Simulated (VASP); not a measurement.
# Ho2BN3 (P6/mmm) in VASP: a series of runs, part 2 of 3

VASP 6.6.1. Earlier steps stand in the parts before.

**3. Single point, PBE**

This run uses another cell than the first one, of 39.76 Å³/atom.

The input, INCAR:

```
SYSTEM = Ho2BN3
ALGO = Normal
EDIFF = 1E-6
ENCUT = 600
GGA = PE
GGA_COMPAT = .False.
ISIF = 2
ISMEAR = 0
LASPH = .True.
LCHARG = .False.
LMAXMIX = 6
LREAL = .False.
LWAVE = .False.
NBANDS = 27
NELM = 200
PREC = Accurate
SIGMA = 0.1
```

The input, KPOINTS:

```
k-points
0
Gamma
  6 6 4
  0 0 0
```

The input, POSCAR:

```
Ho2BN3
1.0
    7.2120493966      0.0000000000      0.0000000000
   -3.6060246983      6.2458179908      0.0000000000
    0.0000000000      0.0000000000      5.2966115021
Ho B N
2 1 3
Direct
    0.3333333333      0.6666666667      0.0000000000
    0.6666666667      0.3333333333      0.0000000000
    0.0000000000      0.0000000000      0.0000000000
    0.5000000000      0.0000000000      0.0000000000
    0.0000000000      0.5000000000      0.0000000000
    0.5000000000      0.5000000000      0.0000000000
```

Potentials or basis: VASP PAW PBE potentials, release 64 (Ho_3, B, N), 4f in core.

Started as:

```sh
cat potpaw_PBE.64/Ho_3/POTCAR potpaw_PBE.64/B/POTCAR potpaw_PBE.64/N/POTCAR > POTCAR
mpirun -np 1 vasp_std > vasp.out
```

OUTCAR:

```text
SYSTEM = Ho2BN3
   EDIFF = 1E-6
   ENCUT = 600
   GGA = PE
   ISIF = 2
   ISMEAR = 0
   LASPH = .True.
   LREAL = .False.
   NELM = 200
   PREC = Accurate

 ion  position               nearest neighbor table
   1  0.333  0.667  0.000-   4 2.08   5 2.08   6 2.08
   2  0.667  0.333  0.000-   4 2.08   5 2.08   6 2.08
   3  0.000  0.000  0.000-
   4  0.500  0.000  0.000-   1 2.08   2 2.08
   5  0.000  0.500  0.000-   1 2.08   2 2.08
   6  0.500  0.500  0.000-   1 2.08   2 2.08

  LATTYP: Found a hexagonal cell.
 ALAT       =     7.2120493966
 C/A-ratio  =     0.7344114288

  Lattice vectors:

 A1 = (   7.2120493966,   0.0000000000,   0.0000000000)
 A2 = (  -3.6060246983,   6.2458179908,   0.0000000000)
 A3 = (   0.0000000000,   0.0000000000,   5.2966115021)

Analysis of symmetry for initial positions (statically):
=====================================================================
 Subroutine PRICEL returns:
 Original cell was already a primitive cell.

 Routine SETGRP: Setting up the symmetry group for a
 hexagonal supercell.

 Subroutine GETGRP returns: Found 24 space group operations
 (whereof 24 operations were pure point group operations)
 out of a pool of 24 trial point group operations.

The static configuration has the point symmetry D_6h.

Analysis of symmetry for dynamics (positions and initial velocities):
=====================================================================
 Subroutine PRICEL returns:
 Original cell was already a primitive cell.

 Routine SETGRP: Setting up the symmetry group for a
 hexagonal supercell.

 Subroutine GETGRP returns: Found 24 space group operations
 (whereof 24 operations were pure point group operations)
 out of a pool of 24 trial point group operations.

The dynamic configuration has the point symmetry D_6h.

 Subroutine INISYM returns: Found 24 space group operations
 (whereof 24 operations are pure point group operations),
 and found     1 'primitive' translations

----------------------------------------------------------------------------------------

                                     Primitive cell

  volume of cell :     238.5866

  direct lattice vectors                    reciprocal lattice vectors
     7.212049397  0.000000000  0.000000000     0.138656843  0.080053566  0.000000000
    -3.606024698  6.245817991  0.000000000     0.000000000  0.160107131  0.000000000
     0.000000000  0.000000000  5.296611502     0.000000000  0.000000000  0.188799952

  length of vectors
     7.212049397  7.212049397  5.296611502     0.160107131  0.160107131  0.188799952

  position of ions in fractional coordinates (direct lattice)
     0.333333333  0.666666667  0.000000000
     0.666666667  0.333333333  0.000000000
     0.000000000  0.000000000  0.000000000
     0.500000000  0.000000000  0.000000000
     0.000000000  0.500000000  0.000000000
     0.500000000  0.500000000  0.000000000

  ion indices of the primitive-cell ions
   primitive index   ion index
                 1           1
                 2           2
                 3           3
[... 25 lines left out ...]
 Subroutine IBZKPT returns following result:
 ===========================================

 Found     21 irreducible k-points:

 Following reciprocal coordinates:
            Coordinates               Weight
  0.000000  0.000000  0.000000      1.000000
  0.166667  0.000000  0.000000      6.000000
  0.333333  0.000000  0.000000      6.000000
  0.500000  0.000000  0.000000      3.000000
  0.166667  0.166667  0.000000      6.000000
  0.333333  0.166667  0.000000     12.000000
[... 13 lines left out ...]
  0.333333  0.166667  0.500000     12.000000
  0.333333  0.333333  0.500000      2.000000
   k-points           NKPTS =     21   k-points in BZ     NKDIM =     21   number of bands    NBANDS=     27
   number of dos      NEDOS =    301   number of ions     NIONS =      6
   total plane-waves  NPLWV = 151200
   dimension x,y,z NGX =    60 NGY =   60 NGZ =   42
   dimension x,y,z NGXF=   120 NGYF=  120 NGZF=   84
   ions per type =               2   1   3
   NGX,Y,Z   is equivalent  to a cutoff of  13.83, 13.83, 13.18 a.u.
   NGXF,Y,Z  is equivalent  to a cutoff of  27.66, 27.66, 26.37 a.u.
 SYSTEM =  Ho2BN3
   PREC   = accura    normal or accurate (medium, high low for compatibility)
   ISTART =      0    job   : 0-new  1-cont  2-samecut
   ICHARG =      2    charge: 1-file 2-atom 10-const
   ISPIN  =      1    spin polarized calculation?
   LNONCOLLINEAR =      F non collinear calculations
   LSORBIT =      F    spin-orbit coupling
   LASPH  =      T    aspherical Exc in radial PAW
   ENCUT  =  600.0 eV  44.10 Ry    6.64 a.u.  14.40 14.40 10.58*2*pi/ulx,y,z
   NELM   =    200;   NELMIN=  2; NELMDL= -5     # of ELM steps
   EDIFF  = 0.1E-05   stopping-criterion for ELM
   LREAL  =      F    real-space projection
   EDIFFG = 0.1E-04   stopping-criterion for IOM
   NSW    =      0    number of steps for IOM
   IBRION =     -1    ionic relax: 0-MD 1-quasi-New 2-CG
   NFREE  =      0    steps in history (QN), initial steepest desc. (CG)
   ISIF   =      2    stress and relaxation
   ISYM   =      2    0-nonsym 1-usesym 2-fastsym
   POTIM  = 0.5000    time-step for ionic-motion
   TEBEG  =    0.0;   TEEND  =   0.0 temperature during run
   PSTRESS=    0.0 pullay stress
   NELECT =      36.0000    total number of electrons
   NUPDOWN=      -1.0000    fix difference up-down
   EMIN   =  10.00;   EMAX   =-10.00  energy-range for DOS
   EFERMI =   0.00;   METHOD = LEGACY
   ISMEAR =     0;   SIGMA  =   0.10  broadening in eV -4-tet -1-fermi 0-gaus
   EFERMI_NEDOS =   21; number of points for ismear=-14 and -15
   IALGO  =     38    algorithm
   IMIX   =      4    mixing-type and parameters
     AMIX     =   0.40;   BMIX     =  1.00
     AMIX_MAG =   1.60;   BMIX_MAG =  1.00
  volume/ion in A,a.u.               =      39.76       268.34
  Fermi-wavevector in a.u.,A,eV,Ry     =   0.871553  1.646996 10.335040  0.759604
  Thomas-Fermi vector in A             =   1.990677
   LORBIT       =      0    0 simple, 1 ext, 2 COOP (PROOUT), +10 PAW based schemes
   GGA     = PE    functional components
   LHFCALC =     F    Hartree Fock is set to
   AEXX    =    0.0000 exact exchange contribution
   IVDW    =     0    specifies the selected vdW correction
   LEPSILON=     F    determine dielectric tensor
   LRPA    =     F    only Hartree local field effects (RPA)
 non-spin polarized calculation
 Gauss-broadening in eV      SIGMA  =   0.10
  energy-cutoff  :      600.00
  volume of cell :      238.59
 maximum number of plane-waves:      7994
 NGX is ok and might be reduce to    60
   NGX = 29   NGY = 29   NGZ = 21

 number of electron      36.0000000 magnetization

 Free energy of the ion-electron system (eV)
  ---------------------------------------------------
  ext. energy  EPLUGINS =         0.00000000
  ---------------------------------------------------
  free energy    TOTEN  =       -32.20072537 eV

  energy without entropy =      -32.17662054  energy(sigma->0) =      -32.18867295

 E-fermi :  -1.8911     XC(G=0):  -5.8571

 val. band max:       -1.9441933495   @ k =   0.1667   0.0000   0.5000
 cond. band min:      -1.8481650854   @ k =   0.0000   0.0000   0.0000
 fundamental gap:      0.0960282641
 Fermi energy:        -1.8911465084

 k-point     1 :       0.0000    0.0000    0.0000
  band No.  band energies     occupation
      1     -24.0374      2.00000
      2     -24.0181      2.00000
      3     -23.9910      2.00000
      4     -23.9910      2.00000
      5     -23.7502      2.00000
      6     -23.7502      2.00000
[... 619 lines left out ...]
     26       2.7818      0.00000
     27       2.8982      0.00000

------------------------ aborting loop because EDIFF is reached ----------------------------------------

  FORCE on cell =-STRESS in cart. coord.  units (eV):
  Direction    XX          YY          ZZ          XY          YZ          ZX
  --------------------------------------------------------------------------------------
  -------------------------------------------------------------------------------------
  Total        0.6627806      0.6627806      0.2049070      0.0000000     -0.0000000      0.0000000
  in kB        4.4507608      4.4507608      1.3760091      0.0000000     -0.0000000      0.0000000
  external PRESSURE =       3.4258435 kB  Pullay stress =       0.0000000 kB

 VOLUME and BASIS-vectors are now :
 -----------------------------------------------------------------------------
  energy-cutoff  :      600.00
  volume of cell :      238.59
      direct lattice vectors                 reciprocal lattice vectors
     7.212049397  0.000000000  0.000000000     0.138656843  0.080053566  0.000000000
    -3.606024698  6.245817991  0.000000000     0.000000000  0.160107131  0.000000000
     0.000000000  0.000000000  5.296611502     0.000000000  0.000000000  0.188799952

 POSITION                                       TOTAL-FORCE (eV/Angst)
 -----------------------------------------------------------------------------------
     -0.00000      4.16388      0.00000         0.000000      0.000000      0.000000
      3.60602      2.08194      0.00000         0.000000     -0.000000      0.000000
      0.00000      0.00000      0.00000        -0.000000      0.000000      0.000000
      3.60602      0.00000      0.00000        -0.000000      0.000000      0.000000
     -1.80301      3.12291      0.00000        -0.000000      0.000000      0.000000
      1.80301      3.12291      0.00000        -0.000000      0.000000      0.000000
 -----------------------------------------------------------------------------------
    total drift:                                0.000000      0.000000     -0.000000

  FREE ENERGIE OF THE ION-ELECTRON SYSTEM (eV)
  ---------------------------------------------------
  free  energy   TOTEN  =       -32.2007253659 eV

  energy  without entropy=      -32.1766205405  energy(sigma->0) =      -32.18867295
```

It took 3.6 min on 1 thread of Intel Xeon Platinum 8259CL at 2.50GHz (Skylake/Cascade Lake), shared host; peak memory 0.46 GiB.

Results:

| Item | Value |
| --- | --- |
| Free energy | -32.2007 eV |
| Pressure | 0.3 GPa |
| Band gap on the k mesh | zero (bands 18 and 19 overlap by 0.41 eV) |

Stress tensor (GPa, compression positive):
```
0.45 0.00 0.00
0.00 0.45 0.00
0.00 0.00 0.14
```

Caveat: spin-orbit coupling is left out, which moves the levels of the heavy elements; the 4f electrons are frozen in the core, so they carry no moment and show no levels; the run has no spin polarisation. With open d or f shells a metallic result of PBE can be an artefact of self-interaction; +U or a hybrid may open a gap.

**4. Relaxation of cell and atoms, PBE**

The input, INCAR:

```
  ALGO = Normal
  EDIFF = 1E-7
  EDIFFG = -0.04
  ENCUT = 600
  GGA = PE
  GGA_COMPAT = False
  IBRION = 2
  ISIF = 3
  ISMEAR = 0
  LASPH = True
  LCHARG = False
  LMAXMIX = 6
  LREAL = False
  LWAVE = False
  NELM = 200
  NELMIN = 4
  NSW = 90
  PREC = Accurate
  SIGMA = 0.1
```

The input, KPOINTS:

```
k-points
0
Gamma
  6 6 4
```

The input, POSCAR:

```
Ho2BN3
1.0
    5.3671909600      0.0000000000      0.0000000000
   -2.6835954800      4.6481237200      0.0000000000
    0.0000000000      0.0000000000      4.2388377800
Ho B N
2 1 3
Direct
    0.3333333300      0.6666666700      0.0000000000
    0.6666666700      0.3333333300      0.0000000000
    0.0000000000      0.0000000000      0.0000000000
    0.5000000000      0.0000000000      0.0000000000
    0.0000000000      0.5000000000      0.0000000000
    0.5000000000      0.5000000000      0.0000000000
```

Started as:

```sh
cat potpaw_PBE.64/Ho_3/POTCAR potpaw_PBE.64/B/POTCAR potpaw_PBE.64/N/POTCAR > POTCAR
mpirun -np 1 vasp_std > vasp.out
```

It took 19 min on 1 thread of Intel Xeon Platinum 8259CL at 2.50GHz (Skylake/Cascade Lake), shared host; peak memory 0.33 GiB.

It converged, with:

```yaml
Free_energy: -31.6763 eV
Relaxed_volume: 33.70 Å³/atom
Relaxed_cell: a = 7.124 Å, b = 7.124 Å, c = 4.601 Å, α = 90.00°, β = 90.00°, γ = 120.00°
Space_group_after_relaxing_to_0.1_Å: P6/mmm (No. 191)
Pressure_after_relaxing: 0.1 GPa
Band_gap_on_the_k_mesh: zero (bands 18 and 19 overlap by 0.50 eV)
```

Stress tensor (GPa, compression positive):
```
0.16 0.00 0.00
0.00 0.16 0.00
0.00 0.00 0.06
```

Final structure:
```cif
data_structure
_symmetry_space_group_name_H-M 'P 1'
_symmetry_Int_Tables_number 1
_cell_length_a 7.1240
_cell_length_b 7.1240
_cell_length_c 4.6010
_cell_angle_alpha 90.000
_cell_angle_beta 90.000
_cell_angle_gamma 120.000
_cell_volume 202.22
loop_
_atom_site_label
_atom_site_type_symbol
_atom_site_fract_x
_atom_site_fract_y
_atom_site_fract_z
_atom_site_occupancy
Ho1 Ho 0.33333 0.66667 0.00000 1
Ho2 Ho 0.66667 0.33333 0.00000 1
B1 B 0.00000 0.00000 0.00000 1
N1 N 0.50000 0.00000 0.00000 1
N2 N 0.00000 0.50000 0.00000 1
N3 N 0.50000 0.50000 0.00000 1
```

Levels at points of the mesh, in eV from the Fermi level:
```tsv
k point	band 14	band 15	band 16	band 17	band 18	band 19	band 20	band 21	band 22
(0.00, 0.00, 0.00)	-0.92	-0.92	-0.13	0.04	0.04	0.05	1.01	1.34	1.55
(0.50, 0.00, 0.00)	-1.12	-0.93	-0.70	-0.56	-0.40	0.32	0.48	0.95	1.21
(0.00, 0.00, 0.50)	-1.29	-1.29	-0.91	0.08	0.12	0.12	0.41	1.59	1.59
(0.50, 0.00, 0.50)	-1.20	-1.16	-1.09	-0.94	-0.50	0.24	0.35	0.71	1.28
```

Caveat: the k points lie up to 0.34 Å⁻¹ apart in the final cell; the volume moved by over 15 % at a fixed basis, so the end points are rough; spin-orbit coupling is left out, which moves the levels of the heavy elements; the 4f electrons are frozen in the core, so they carry no moment and show no levels; the run has no spin polarisation.

(Continued in part 3 of 3.)

The gap in the log of VASP goes by the Fermi energy; the results here count the filled bands.